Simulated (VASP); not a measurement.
Wanted: the native input for a VASP 6.6.1 run.

```
Task                               : single point
Functional                         : HSE06
Potentials or basis                : VASP PAW PBE potentials, release 64 (O, Mg, Ga_d)
Cutoff                             : 520 eV
k mesh                             : 1 × 1 × 1, shifted
Occupations                        : fermi-dirac, width 0.05 eV
Spin                               : no spin polarisation
Dipole correction                  : no
Grid for exact exchange (PRECFOCK) : Fast
Further INCAR settings             : LREAL = Auto; ALGO = Normal; EDIFF = 1e-06; NBANDS = 177; ISYM = -1
Share of exact exchange            : 0.25
Screening parameter                : 0.2079 1/Å
```

The system is Mg15GaO16 (a cell with a defect).

```
O Mg Ga
1.0
     8.42881    0.00000    0.00000
     0.00000    8.42881    0.00000
     0.00000    0.00000    8.42881
O Mg Ga
32 30 2
Cartesian
  2.1104 0.0042 8.4273
  2.1146 0.0253 4.2138
  2.0981 4.2219 8.4279
  1.9026 4.4217 4.2137
  6.3266 8.4212 8.4280
  6.3646 8.3828 4.2136
  6.3141 4.2092 8.4281
  6.2912 4.2053 4.2133
  0.0059 2.1087 8.4277
  0.0259 2.1139 4.2137
  8.4228 6.3256 8.4276
  8.3841 6.3635 4.2135
  4.2232 2.0972 8.4276
  4.4224 1.9012 4.2137
  4.2105 6.3122 8.4281
  4.2063 6.2896 4.2137
  0.0089 0.0074 2.1026
  0.0088 0.0073 6.3244
  8.4047 4.2170 2.0969
  8.4046 4.2162 6.3302
  4.2178 8.4035 2.0970
  4.2175 8.4038 6.3301
  4.2127 4.2113 2.0768
  4.2129 4.2109 6.3506
  2.1077 2.1060 2.0700
  2.1074 2.1065 6.3548
  2.1037 6.3433 2.0966
  2.1028 6.3436 6.3303
  6.3447 2.1022 2.0965
  6.3450 2.1010 6.3305
  6.3115 6.3109 2.1019
  6.3109 6.3103 6.3247
  0.0027 0.0023 8.4283
  0.0015 8.4285 4.2144
  8.4221 4.2180 8.4284
  8.3719 4.2520 4.2136
  4.2194 8.4205 8.4283
  4.2545 8.3708 4.2141
  4.2030 4.2029 8.4272
  2.1158 2.1152 8.4276
  2.1008 6.3268 8.4279
  2.0664 6.3777 4.2136
  6.3277 2.1007 8.4284
  6.3787 2.0651 4.2131
  6.3172 6.3158 8.4286
  6.3203 6.3184 4.2134
  2.1117 0.0012 2.0905
  2.1107 0.0012 6.3373
  2.0769 4.2414 2.1217
  2.0775 4.2417 6.3052
  6.3303 8.4175 2.1056
  6.3306 8.4179 6.3216
  6.3181 4.2072 2.0907
  6.3188 4.2087 6.3370
  0.0029 2.1094 2.0904
  0.0017 2.1099 6.3369
  8.4189 6.3299 2.1057
  8.4195 6.3296 6.3223
  4.2412 2.0764 2.1212
  4.2438 2.0761 6.3066
  4.2093 6.3169 2.0901
  4.2099 6.3183 6.3368
  4.1356 4.1352 4.2133
  2.1855 2.1834 4.2154
```

These files were run (other wordings do the same):

POSCAR

```
Mg15GaO16
1.0
    8.4288080000      0.0000000000      0.0000000000
    0.0000000000      8.4288080000      0.0000000000
    0.0000000000      0.0000000000      8.4288080000
O Mg Ga
32 30 2
Direct
    0.2503810000      0.0005030000      0.9998160000
    0.2508770000      0.0030040000      0.4999310000
    0.2489150000      0.5008850000      0.9998870000
    0.2257270000      0.5245920000      0.4999210000
    0.7505940000      0.9990990000      0.9999050000
    0.7551060000      0.9945370000      0.4999060000
    0.7491150000      0.4993820000      0.9999180000
    0.7463970000      0.4989200000      0.4998710000
    0.0006970000      0.2501770000      0.9998680000
    0.0030780000      0.2507900000      0.4999110000
    0.9992870000      0.7504710000      0.9998570000
    0.9946930000      0.7549750000      0.4998870000
    0.5010410000      0.2488160000      0.9998560000
    0.5246750000      0.2255620000      0.4999140000
    0.4995410000      0.7488850000      0.9999170000
    0.4990360000      0.7461990000      0.4999210000
    0.0010610000      0.0008750000      0.2494500000
    0.0010460000      0.0008710000      0.7503330000
    0.9971360000      0.5003120000      0.2487810000
    0.9971240000      0.5002110000      0.7510190000
    0.5004070000      0.9969930000      0.2487850000
    0.5003630000      0.9970370000      0.7510110000
    0.4998020000      0.4996280000      0.2463990000
    0.4998230000      0.4995830000      0.7534440000
    0.2500630000      0.2498600000      0.2455850000
    0.2500230000      0.2499180000      0.7539340000
    0.2495810000      0.7525690000      0.2487390000
    0.2494820000      0.7526140000      0.7510370000
    0.7527450000      0.2494010000      0.2487250000
    0.7527810000      0.2492670000      0.7510600000
    0.7487980000      0.7487310000      0.2493710000
    0.7487270000      0.7486630000      0.7503620000
    0.0003260000      0.0002780000      0.9999410000
    0.0001780000      0.9999620000      0.5000010000
    0.9992070000      0.5004230000      0.9999540000
    0.9932500000      0.5044650000      0.4999050000
    0.5005930000      0.9990140000      0.9999400000
    0.5047600000      0.9931190000      0.4999670000
    0.4986470000      0.4986340000      0.9998040000
    0.2510250000      0.2509510000      0.9998590000
    0.2492390000      0.7506180000      0.9998900000
    0.2451580000      0.7566600000      0.4999030000
    0.7507230000      0.2492310000      0.9999560000
    0.7567780000      0.2450020000      0.4998500000
    0.7494810000      0.7493110000      0.9999720000
    0.7498450000      0.7496140000      0.4998760000
    0.2505300000      0.0001450000      0.2480220000
    0.2504100000      0.0001400000      0.7518660000
    0.2464100000      0.5032030000      0.2517230000
    0.2464820000      0.5032350000      0.7480530000
    0.7510360000      0.9986640000      0.2498110000
    0.7510640000      0.9987010000      0.7499980000
    0.7495860000      0.4991500000      0.2480430000
    0.7496700000      0.4993280000      0.7518230000
    0.0003430000      0.2502580000      0.2480070000
    0.0002000000      0.2503240000      0.7518090000
    0.9988190000      0.7509810000      0.2498240000
    0.9988920000      0.7509500000      0.7500850000
    0.5031800000      0.2463410000      0.2516580000
    0.5034860000      0.2463150000      0.7482200000
    0.4993960000      0.7494450000      0.2479680000
    0.4994680000      0.7496100000      0.7518040000
    0.4906550000      0.4906000000      0.4998650000
    0.2592910000      0.2590380000      0.5001210000
```

INCAR.step1

```
  PREC = Accurate
  ENCUT = 520
  EDIFF = 1E-5
  ISMEAR = -1
  SIGMA = 0.05
  LREAL = Auto
  LASPH = T
  NELM = 120
  ALGO = Normal
  ISIF = 2
  LWAVE = T
  LCHARG = F
  GGA = PE
  ISYM = -1
  NBANDS = 177
  GGA_COMPAT = F
```

INCAR.step2

```
  PREC = Accurate
  ENCUT = 520
  EDIFF = 1E-6
  ISMEAR = -1
  SIGMA = 0.05
  LREAL = Auto
  LASPH = T
  NELM = 120
  ALGO = Normal
  ISIF = 2
  LWAVE = F
  LCHARG = F
  GGA = PE
  LHFCALC = T
  HFSCREEN = 0.2079
  PRECFOCK = Fast
  ISTART = 1
  ISYM = -1
  NBANDS = 177
  GGA_COMPAT = F
```

KPOINTS

```
explicit points
1
Reciprocal
  0.25000000   0.25000000   0.25000000 1
```

Potentials or basis: VASP PAW PBE potentials, release 64 (O, Mg, Ga_d).

Launch:

```bash
$ cat potpaw_PBE.64/O/POTCAR potpaw_PBE.64/Mg/POTCAR potpaw_PBE.64/Ga_d/POTCAR > POTCAR
$ cp INCAR.step1 INCAR
$ mpirun -np 1 vasp_std > vasp.out
$ cp INCAR.step2 INCAR
$ mpirun -np 1 vasp_std > vasp.out
```

It gave:

| Item | Value |
| --- | --- |
| Pressure | 1.0 GPa |
| Largest force | 0.439 eV/Å |
| Band gap on the k mesh | 1.69 eV |

Caveat: the PAW data sets were made with another functional, which shifts forces and pressure a little.

Run time: 16 min on 1 thread of AMD EPYC 9R45 (Zen 5) (shared host), peak memory 0.78 GiB.
